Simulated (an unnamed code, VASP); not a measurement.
Two plane-wave programs on In2O3

```
In O
1.0
    -5.05850    5.05850    5.05850
     5.05850   -5.05850    5.05850
     5.05850    5.05850   -5.05850
In O
16 24
Direct
  0.50000 0.50000 0.50000
  0.50000 0.00000 0.00000
  0.00000 0.50000 0.00000
  0.00000 0.00000 0.50000
  0.25000 0.71630 0.46630
  0.75000 0.78370 0.03370
  0.46630 0.25000 0.71630
  0.03370 0.75000 0.78370
  0.71630 0.46630 0.25000
  0.78370 0.03370 0.75000
  0.75000 0.28370 0.53370
  0.25000 0.21630 0.96630
  0.53370 0.75000 0.28370
  0.96630 0.25000 0.21630
  0.28370 0.53370 0.75000
  0.21630 0.96630 0.25000
  0.53540 0.77080 0.54700
  0.72380 0.98840 0.95300
  0.96460 0.51160 0.23540
  0.77620 0.72920 0.26460
  0.54700 0.53540 0.77080
  0.95300 0.72380 0.98840
  0.23540 0.96460 0.51160
  0.26460 0.77620 0.72920
  0.77080 0.54700 0.53540
  0.98840 0.95300 0.72380
  0.51160 0.23540 0.96460
  0.72920 0.26460 0.77620
  0.46460 0.22920 0.45300
  0.27620 0.01160 0.04700
  0.03540 0.48840 0.76460
  0.22380 0.27080 0.73540
  0.45300 0.46460 0.22920
  0.04700 0.27620 0.01160
  0.76460 0.03540 0.48840
  0.73540 0.22380 0.27080
  0.22920 0.45300 0.46460
  0.01160 0.04700 0.27620
  0.48840 0.76460 0.03540
  0.27080 0.73540 0.22380
```

Alike in both runs: task relaxation of cell and atoms; functional LDA; k mesh 2 × 2 × 2; no spin polarisation.

|  | VASP | unnamed code |
| --- | --- | --- |
| version | VASP 6.6.1 | unnamed code |
| potentials or method | VASP PAW LDA potentials, release 64 (In_d, O) | scalar-relativistic, plane waves, PAW |
| plane-wave cutoff (eV) | 600 | 420 |
| occupations | gaussian, width 0.01 eV | fixed |
| valence electrons in the cell | 352 | 352 |

|  | VASP | unnamed code | unnamed code less VASP |
| --- | --- | --- | --- |
| gap on the k mesh at the Fermi level, each at its own relaxed structure (eV) | 1.17 | 1.17 | -0.002 |
| relaxed volume (Å³/atom) | 12.76 | 12.73 | -0.032 |
| relaxed length of the cell vector where the two differ most in proportion (Å) | 8.721 | 8.714 | -0.0072 |

LDA's correlation is that of Perdew and Zunger in VASP and of Perdew and Wang (1992) in the unnamed code.

The k mesh is coarse, so the values compare programs but aren't converged.

How long it took:

- unnamed code: 20 s of wall time on 8 threads of an Intel Xeon 6975P-C (Granite Rapids), started by `dft run input.yaml --threads 8 --pin off --max-ram 24576MiB --backend cpu --events-out ev --progress --plain --runs-dir out`.

Each time is that of a single run on a shared host, so it is rough. The unnamed code's time covers its whole relaxation, of 8 steps. The unnamed code was a development build.
